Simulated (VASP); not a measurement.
# LiTe36Mo18 (a cell with a defect) in VASP: single point with PBE

Aim: the single point of LiTe36Mo18 (a cell with a defect) with PBE.

All numbers are computed with VASP 6.6.1; they aren't measurements. Logs are shortened: lines on timing, memory, paths and dates and some standing lists are left out, and cuts for length are marked.

### 1 The cell of the first run

The cell holds a defect, 55 atoms: a = 10.419 Å, b = 10.419 Å, c = 13.773 Å, α = 90.00°, β = 90.00°, γ = 120.00°.

### 2 Single point, PBE

INCAR

```
SYSTEM = LiTe36Mo18
PREC = Accurate
ENCUT = 520
EDIFF = 1E-6
ISMEAR = -1
SIGMA = 0.01
LREAL = Auto
LASPH = .True.
NELM = 80
ALGO = Normal
ISIF = 2
LWAVE = .False.
LCHARG = .False.
GGA = PE
NBANDS = 268
NELECT = 470.0
```

KPOINTS

```
Automatic mesh
0
Gamma
  1 1 1
  0 0 0
```

POSCAR

```
LiTe36Mo18
1.0
   10.4191193500      0.0000000000      0.0000000000
   -5.2095596700      9.0232220400      0.0000000000
    0.0000000000      0.0000000000     13.7729284500
Te Mo Li
36 18 1
Direct
    0.1115620243      0.2225207350      0.6167364501
    0.2226474417      0.1114935436      0.1199094300
    0.2221987487      0.1119162308      0.3828490084
    0.1111641649      0.2229500716      0.8796504711
    0.1115676460      0.5565719183      0.6166884574
    0.2228700647      0.4451857643      0.1200903647
    0.2213646312      0.4444317099      0.3824970136
    0.1111710374      0.5557426136      0.8796935266
    0.1124232778      0.8899774343      0.6170548283
    0.2226615218      0.7787026595      0.1198883016
    0.2221987598      0.7778257001      0.3828726780
    0.1109587750      0.8892534135      0.8794932787
    0.4441039652      0.2216469894      0.6170126441
    0.5554333521      0.1114743709      0.1199345518
    0.5562928375      0.1119143467      0.3828604076
    0.4448540540      0.2231625234      0.8795081630
    0.4436542454      0.5555917806      0.6166398113
    0.5542066745      0.4417710195      0.1237412948
    0.5553049946      0.4439732262      0.3829709868
    0.4414685974      0.5544670161      0.8757883295
    0.4441300888      0.8899693440      0.6170861216
    0.5541551770      0.7799290507      0.1237814461
    0.5552728204      0.7788248997      0.3829513832
    0.4448671856      0.8892349057      0.8794675761
    0.7775036273      0.2225215107      0.6167260674
    0.8889004996      0.1112472901      0.1200696719
    0.8896666349      0.1127423215      0.3825373826
    0.7783281265      0.2229249143      0.8796793684
    0.7785447542      0.5556085152      0.6166702333
    0.8889329292      0.4451706920      0.1200923250
    0.8896973711      0.4444533208      0.3825174159
    0.7796021879      0.5544981580      0.8757807059
    0.7785170610      0.8904489953      0.6166176664
    0.8923463364      0.7799327079      0.1237908123
    0.8901648764      0.7788332116      0.3829189282
    0.7796272334      0.8926791299      0.8758447446
    0.1114367751      0.2226038538      0.2509847497
    0.2223598224      0.1118005293      0.7485595411
    0.1115110121      0.5564127734      0.2509879444
    0.2203780648      0.4439930639      0.7477700939
    0.1134494863      0.8904755934      0.2517870482
    0.2222668431      0.7780010255      0.7485685443
    0.4436714100      0.2207596124      0.2518056354
    0.5560352202      0.1118367691      0.7485752240
    0.4434818438      0.5554610069      0.2526436562
    0.5551049498      0.4436683462      0.7469126147
    0.4436190445      0.8904441190      0.2518188498
    0.5552186724      0.7789392712      0.7469502247
    0.7777752292      0.2226230266      0.2510123401
    0.8900892679      0.1136707038      0.7477894071
    0.7786060675      0.5554449373      0.2526395176
    0.8901861536      0.4439420844      0.7477911497
    0.7786251163      0.8906973545      0.2526521511
    0.8903643448      0.7790069854      0.7469533467
    0.6669227169      0.6672566599     -0.0002029343
```

Potentials or basis: VASP PAW PBE potentials, release 64 (Te, Mo_sv, Li_sv).

Launch:

```console
> cat potpaw_PBE.64/Te/POTCAR potpaw_PBE.64/Mo_sv/POTCAR potpaw_PBE.64/Li_sv/POTCAR > POTCAR
> mpirun -np 1 vasp_gam > vasp.out
```

OUTCAR:

```text
SYSTEM = LiTe36Mo18
   PREC = Accurate
   ENCUT = 520
   EDIFF = 1E-6
   ISMEAR = -1
   LREAL = Auto
   LASPH = .True.
   NELM = 80
   ISIF = 2
   GGA = PE
   NELECT = 470.0

 ion  position               nearest neighbor table
   1  0.112  0.223  0.617-  40 2.69  50 2.69  38 2.70  33 3.46  17 3.47   9 3.47  13 3.47   5 3.48
                            25 3.48   4 3.62
   2  0.223  0.111  0.120-  41 2.70  43 2.70  37 2.70  18 3.45  34 3.45  14 3.47  10 3.47   6 3.48
                            26 3.48   3 3.62
   3  0.222  0.112  0.383-  41 2.69  43 2.69  37 2.70  35 3.46  19 3.47   7 3.47  27 3.47  11 3.48
                            15 3.48   2 3.62
   4  0.111  0.223  0.880-  40 2.70  50 2.70  38 2.70  36 3.45  20 3.45   8 3.47  28 3.47  16 3.48
                            12 3.48   1 3.62
   5  0.112  0.557  0.617-  40 2.69  52 2.69  42 2.70  29 3.46  17 3.47   9 3.47  21 3.47   1 3.48
                            25 3.48   8 3.62
   6  0.223  0.445  0.120-  37 2.70  39 2.70  45 2.70  22 3.47  18 3.47   2 3.48  10 3.48  30 3.48
                            26 3.48   7 3.61
   7  0.221  0.444  0.382-  45 2.69  37 2.70  39 2.70  31 3.46  27 3.46   3 3.47  11 3.47  23 3.48
                            19 3.48   6 3.61
   8  0.111  0.556  0.880-  52 2.70  40 2.70  42 2.70  20 3.45  32 3.45   4 3.47  28 3.47  24 3.48
                            12 3.48   5 3.62
   9  0.112  0.890  0.617-  54 2.69  38 2.70  42 2.70  13 3.46  21 3.46   1 3.47   5 3.47  29 3.48
[... 76 lines left out ...]
                            39 3.47  49 3.47  53 3.49  45 3.49
  48  0.555  0.779  0.747-  21 2.69  20 2.69  36 2.69  33 2.70  17 2.70  24 2.70  42 3.46  44 3.46
                            50 3.49  40 3.49  54 3.49
  49  0.778  0.223  0.251-  26 2.70  30 2.70  14 2.70  27 2.70  31 2.70  15 2.70  53 3.46  51 3.46
                            47 3.47  43 3.47  37 3.48  39 3.48
  50  0.890  0.114  0.748-  36 2.66  25 2.69   1 2.69  28 2.70   4 2.70  33 2.71  52 3.44  40 3.44
                            44 3.47  38 3.47  48 3.49  54 3.49
  51  0.779  0.555  0.253-  31 2.69  18 2.69  34 2.69  19 2.70  35 2.70  30 2.70  49 3.46  39 3.46
                            43 3.49  41 3.49  45 3.49
  52  0.890  0.444  0.748-  32 2.66  25 2.69   5 2.69   8 2.70  28 2.70  29 2.71  40 3.44  50 3.44
                            42 3.47  44 3.47  46 3.49  54 3.49
  53  0.779  0.891  0.253-  27 2.69  22 2.69  34 2.69  23 2.70  35 2.70  26 2.70  49 3.46  37 3.46
                            47 3.49  41 3.49
  54  0.890  0.779  0.747-   9 2.69  36 2.69  32 2.69  33 2.70  29 2.70  12 2.70  38 3.46  42 3.46
                            50 3.49  52 3.49  48 3.49
  55  0.667  0.667  1.000-  36 2.66  18 2.66  34 2.66  22 2.66  32 2.66  20 2.66

  LATTYP: Found a hexagonal cell.
 ALAT       =    10.4191193500
 C/A-ratio  =     1.3218898822

  Lattice vectors:

 A1 = (  10.4191193500,   0.0000000000,   0.0000000000)
 A2 = (  -5.2095596700,   9.0232220400,   0.0000000000)
 A3 = (   0.0000000000,   0.0000000000,  13.7729284500)

Analysis of symmetry for initial positions (statically):
=====================================================================
 Subroutine PRICEL returns:
 Original cell was already a primitive cell.

 Routine SETGRP: Setting up the symmetry group for a
 hexagonal supercell.

 Subroutine GETGRP returns: Found  1 space group operations
 (whereof  1 operations were pure point group operations)
 out of a pool of 24 trial point group operations.

The static configuration has the point symmetry C_1 .

Analysis of symmetry for dynamics (positions and initial velocities):
=====================================================================
 Subroutine PRICEL returns:
 Original cell was already a primitive cell.

 Routine SETGRP: Setting up the symmetry group for a
 hexagonal supercell.

 Subroutine GETGRP returns: Found  1 space group operations
 (whereof  1 operations were pure point group operations)
 out of a pool of 24 trial point group operations.

The dynamic configuration has the point symmetry C_1 .

 Subroutine INISYM returns: Found  1 space group operations
 (whereof  1 operations are pure point group operations),
 and found     1 'primitive' translations

----------------------------------------------------------------------------------------

                                     Primitive cell

  volume of cell :    1294.8485

  direct lattice vectors                    reciprocal lattice vectors
[... 71 lines left out ...]
                 6           6
[... 47 lines left out ...]
                54          54
                55          55

----------------------------------------------------------------------------------------

 KPOINTS: Automatic mesh

Automatic generation of k-mesh.
 Grid dimensions read from file:
 generate k-points for:    1    1    1

 Generating k-lattice:

  Cartesian coordinates                     Fractional coordinates (reciprocal lattice)
     0.095977401  0.055412578  0.000000000     1.000000000 -0.000000000  0.000000000
     0.000000000  0.110825157  0.000000000     0.000000000  1.000000000  0.000000000
     0.000000000  0.000000000  0.072606200     0.000000000  0.000000000  1.000000000

  Length of vectors
     0.110825157  0.110825157  0.072606200

  Shift w.r.t. Gamma in fractional coordinates (k-lattice)
     0.000000000  0.000000000  0.000000000

 Subroutine IBZKPT returns following result:
 ===========================================

 Found      1 irreducible k-points:

 Following reciprocal coordinates:
            Coordinates               Weight
  0.000000  0.000000  0.000000      1.000000
   k-points           NKPTS =      1   k-points in BZ     NKDIM =      1   number of bands    NBANDS=    268
   number of dos      NEDOS =    301   number of ions     NIONS =     55
   total plane-waves  NPLWV = 691200
   dimension x,y,z NGX =    80 NGY =   80 NGZ =  108
   dimension x,y,z NGXF=   160 NGYF=  160 NGZF=  216
   ions per type =              36  18   1
   NGX,Y,Z   is equivalent  to a cutoff of  12.76, 12.76, 13.04 a.u.
   NGXF,Y,Z  is equivalent  to a cutoff of  25.53, 25.53, 26.07 a.u.
 SYSTEM =  LiTe36Mo18
   PREC   = accura    normal or accurate (medium, high low for compatibility)
   ISTART =      0    job   : 0-new  1-cont  2-samecut
   ICHARG =      2    charge: 1-file 2-atom 10-const
   ISPIN  =      1    spin polarized calculation?
   LNONCOLLINEAR =      F non collinear calculations
   LSORBIT =      F    spin-orbit coupling
   LASPH  =      T    aspherical Exc in radial PAW
   ENCUT  =  520.0 eV  38.22 Ry    6.18 a.u.  19.37 19.37 25.61*2*pi/ulx,y,z
   NELM   =     80;   NELMIN=  2; NELMDL= -5     # of ELM steps
   EDIFF  = 0.1E-05   stopping-criterion for ELM
   LREAL  =      T    real-space projection
   EDIFFG = 0.1E-04   stopping-criterion for IOM
   NSW    =      0    number of steps for IOM
[... 5 lines left out ...]
   TEBEG  =    0.0;   TEEND  =   0.0 temperature during run
   PSTRESS=    0.0 pullay stress
   NELECT =     470.0000    total number of electrons
   NUPDOWN=      -1.0000    fix difference up-down
   EMIN   =  10.00;   EMAX   =-10.00  energy-range for DOS
   EFERMI =   0.00;   METHOD = LEGACY
   ISMEAR =    -1;   SIGMA  =   0.01  broadening in eV -4-tet -1-fermi 0-gaus
   EFERMI_NEDOS =   21; number of points for ismear=-14 and -15
   IALGO  =     38    algorithm
   IMIX   =      4    mixing-type and parameters
     AMIX     =   0.40;   BMIX     =  1.00
     AMIX_MAG =   1.60;   BMIX_MAG =  1.00
  volume/ion in A,a.u.               =      23.54       158.87
  Fermi-wavevector in a.u.,A,eV,Ry     =   1.167798  2.206819 18.554981  1.363753
  Thomas-Fermi vector in A             =   2.304294
   LORBIT       =      0    0 simple, 1 ext, 2 COOP (PROOUT), +10 PAW based schemes
   GGA     = PE    functional components
   LHFCALC =     F    Hartree Fock is set to
   AEXX    =    0.0000 exact exchange contribution
   IVDW    =     0    specifies the selected vdW correction
   LEPSILON=     F    determine dielectric tensor
   LRPA    =     F    only Hartree local field effects (RPA)
 non-spin polarized calculation
  energy-cutoff  :      520.00
  volume of cell :     1294.85
 maximum number of plane-waves:     17483
 NGX is ok and might be reduce to    80

 number of electron     470.0000008 magnetization

 Free energy of the ion-electron system (eV)
  ---------------------------------------------------
  ext. energy  EPLUGINS =         0.00000000
  ---------------------------------------------------
  free energy    TOTEN  =      -334.94378377 eV

  energy without entropy =     -334.94378377  energy(sigma->0) =     -334.94378377

 E-fermi :   9.1341     XC(G=0): -10.6745

 val. band max:        8.8402135457   @ k =   0.0000   0.0000   0.0000
 cond. band min:       9.8377226267   @ k =   0.0000   0.0000   0.0000
 fundamental gap:      0.9975090810
 Fermi energy:         9.1340798305

 k-point     1 :       0.0000    0.0000    0.0000
  band No.  band energies     occupation
      1     -51.8558      2.00000
      2     -51.8557      2.00000
      3     -51.8503      2.00000
      4     -51.8503      2.00000
      5     -51.8503      2.00000
      6     -51.8502      2.00000
[... 239 lines left out ...]
    246       9.9666      0.00000
    247       9.9675      0.00000
 [bands above 247 left out]

------------------------ aborting loop because EDIFF is reached ----------------------------------------

  FORCE on cell =-STRESS in cart. coord.  units (eV):
  Direction    XX          YY          ZZ          XY          YZ          ZX
  --------------------------------------------------------------------------------------
  -------------------------------------------------------------------------------------
  Total       35.4801378     35.4684070     36.8929345     -0.0066711     -0.0135822      0.0020410
  in kB       43.9012546     43.8867396     45.6493748     -0.0082544     -0.0168059      0.0025255
  external PRESSURE =      44.4791230 kB  Pullay stress =       0.0000000 kB

 VOLUME and BASIS-vectors are now :
 -----------------------------------------------------------------------------
  energy-cutoff  :      520.00
  volume of cell :     1294.85
      direct lattice vectors                 reciprocal lattice vectors
    10.419119350  0.000000000  0.000000000     0.095977401  0.055412578  0.000000000
    -5.209559670  9.023222040  0.000000000     0.000000000  0.110825157  0.000000000
     0.000000000  0.000000000 13.772928450     0.000000000  0.000000000  0.072606200

 POSITION                                       TOTAL-FORCE (eV/Angst)
 -----------------------------------------------------------------------------------
      0.00314      2.00785      8.49427        -0.000868      0.007506     -0.006655
      1.73896      1.00603      1.65150         0.005084      0.001779     -0.009666
      1.73208      1.00985      5.27295         0.005573      0.002533      0.006924
     -0.00324      2.01173     12.11536        -0.000969      0.002507      0.009359
     -1.73706      5.02207      8.49361        -0.002516      0.001886     -0.010711
      0.00289      4.01701      1.65400        -0.000109     -0.000185     -0.008091
[... 47 lines left out ...]
      5.21853      7.02915     10.28773         0.000072     -0.002390     -0.004441
      3.47263      6.02080     13.77013        -0.000483     -0.000533      0.000287
 -----------------------------------------------------------------------------------
    total drift:                               -0.004783      0.021790      0.008170

  FREE ENERGIE OF THE ION-ELECTRON SYSTEM (eV)
  ---------------------------------------------------
  free  energy   TOTEN  =      -334.9437837652 eV

  energy  without entropy=     -334.9437837652  energy(sigma->0) =     -334.94378377
```

It took 17 min on 1 thread of AMD EPYC 7R13 (Zen 3), shared host; peak memory 1.3 GiB.

What came out:

| Quantity | Value |
| --- | --- |
| Free energy | -334.9438 eV |
| Largest force | 0.013 eV/Å |

Forces on the atoms (eV/Å):
```
Te  -0.001  0.008 -0.007
Te   0.005  0.002 -0.010
Te   0.006  0.003  0.007
Te  -0.001  0.003  0.009
Te  -0.003  0.002 -0.011
Te   0.000  0.000 -0.008
Te   0.001 -0.002  0.011
Te   0.003  0.000  0.008
Te   0.003 -0.005 -0.007
Te   0.001 -0.003 -0.008
Te  -0.001  0.001  0.012
Te   0.004 -0.002  0.007
Te  -0.001  0.000 -0.011
Te   0.000  0.002 -0.006
Te   0.001  0.000  0.011
Te   0.002 -0.002  0.011
Te   0.000  0.000 -0.012
Te   0.000 -0.005 -0.010
Te  -0.002 -0.001  0.010
Te  -0.005 -0.002  0.011
Te   0.001  0.002 -0.013
Te  -0.004  0.002 -0.009
Te   0.000  0.000  0.008
Te   0.000 -0.003  0.010
Te   0.002 -0.003 -0.011
Te  -0.005  0.003 -0.012
Te  -0.008 -0.003  0.007
Te  -0.005  0.002  0.008
Te   0.000  0.001 -0.011
Te  -0.001  0.000 -0.010
Te   0.000  0.001  0.013
Te   0.006  0.000  0.012
Te  -0.002  0.001 -0.007
Te   0.005  0.002 -0.008
Te  -0.001 -0.002  0.004
Te   0.000  0.006  0.011
Mo   0.000  0.000  0.005
Mo  -0.002 -0.001 -0.001
Mo   0.000 -0.002  0.004
Mo   0.002  0.000  0.003
Mo  -0.001 -0.002  0.000
Mo   0.000  0.000 -0.002
Mo   0.000 -0.001 -0.002
Mo   0.001 -0.002 -0.004
Mo  -0.001  0.001  0.002
Mo   0.002  0.004  0.000
Mo   0.002  0.000 -0.003
Mo  -0.001  0.001 -0.005
Mo  -0.001  0.000  0.002
Mo   0.001  0.000  0.000
Mo   0.000  0.001  0.002
Mo  -0.001  0.002  0.002
Mo   0.001 -0.002  0.000
Mo   0.000 -0.002 -0.004
Li   0.000 -0.001  0.000
```

Caveat: the k points lie up to 0.70 Å⁻¹ apart; the cell carries a net charge on a neutralising background, which shifts energy and pressure; the cell is charged against a uniform background, so pressure and absolute levels hang on convention; the cutoff is under 1.25 times the usual one of these potentials, so pressure, stress and relaxed cells hold a basis-set (Pulay) error; spin-orbit coupling is left out, which moves the levels of the heavy elements.
